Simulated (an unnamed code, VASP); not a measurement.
## Ga: VASP beside the unnamed code

File INCAR:

```
PREC = Accurate ; ENCUT = 600
EDIFF = 1E-6 ; ISMEAR = -1
SIGMA = 0.05 ; LREAL = F
LASPH = T ; NELM = 60
ALGO = Normal ; ISIF = 3
LWAVE = F ; LCHARG = F
GGA = RP ; IVDW = 12
IBRION = 2 ; NSW = 60
EDIFFG = -0.01
```

The input KPOINTS:

```
regular mesh
0
Gamma
  13 13 13
```

The input POSCAR:

```
Ga
1.0
   -1.3843987196      1.3843987196      2.3112238365
    1.3843987196     -1.3843987196      2.3112238365
    1.3843987196      1.3843987196     -2.3112238365
Ga
1
Direct
    0.0000000000      0.0000000000      0.0000000000
```

input.yaml

```yaml
crystal:
  lattice:
    - [-1.3843987196, 1.3843987196, 2.3112238365]
    - [1.3843987196, -1.3843987196, 2.3112238365]
    - [1.3843987196, 1.3843987196, -2.3112238365]
  atoms:
    - { symbol: Ga, position: [0.0, 0.0, 0.0] }
hamiltonian:
  xc: rpbe
  pseudopotentials: { kind: paw }
  dispersion: d3bj
kpoints:
  mp_grid: { grid: [13, 13, 13] }
scf:
  occupations: { method: fermi_dirac, width: 0.05 }
output:
  forces: true
  stress: true
  eigenvalues: true
relax:
  f_tol: 0.01
  max_steps: 40
  cell: { stress_tol: 0.05 }
```

Alike in both runs: task relaxation of cell and atoms; functional RPBE; dispersion D3(BJ); k mesh 13 × 13 × 13; occupations fermi-dirac, width 0.05 eV; no spin polarisation.

```csv
,VASP,unnamed code
version,VASP 6.6.1,unnamed code
potentials or method,"VASP PAW PBE potentials, release 64 (Ga_d)",unnamed-code PAW
plane-wave cutoff (eV),600,420
valence electrons in the cell,13,13
```

```csv
,VASP,unnamed code,unnamed code less VASP
"gap on the k mesh at the Fermi level, each at its own relaxed structure (eV)",none,none,-
relaxed volume (Å³/atom),14.63,14.59,-0.042
relaxed cell length with the largest relative difference (Å),2.813,2.810,-0.0027
```

VASP's potentials were made for PBE, not for RPBE. A gap of «none» marks a metal or a gap that the smearing closes.

Noted on VASP's run: the volume moved by over 15 %. Noted on the unnamed code's run: the volume moved by over 15 %; the plane-wave basis is chosen anew once the cell has moved, so the energies of steps on either side of that aren't comparable.

Cost of the runs:

- unnamed code: 15 s of wall time on 2 threads of an Arm Neoverse N1, started by `dft run input.yaml --threads 2 --pin off --max-ram 5632MiB --backend cpu --events-out ev --progress --plain --runs-dir out`.

Each run was timed once on a host shared with other jobs, which can slow it. The unnamed code's time covers its whole relaxation, of 7 steps. The unnamed code was a development build.
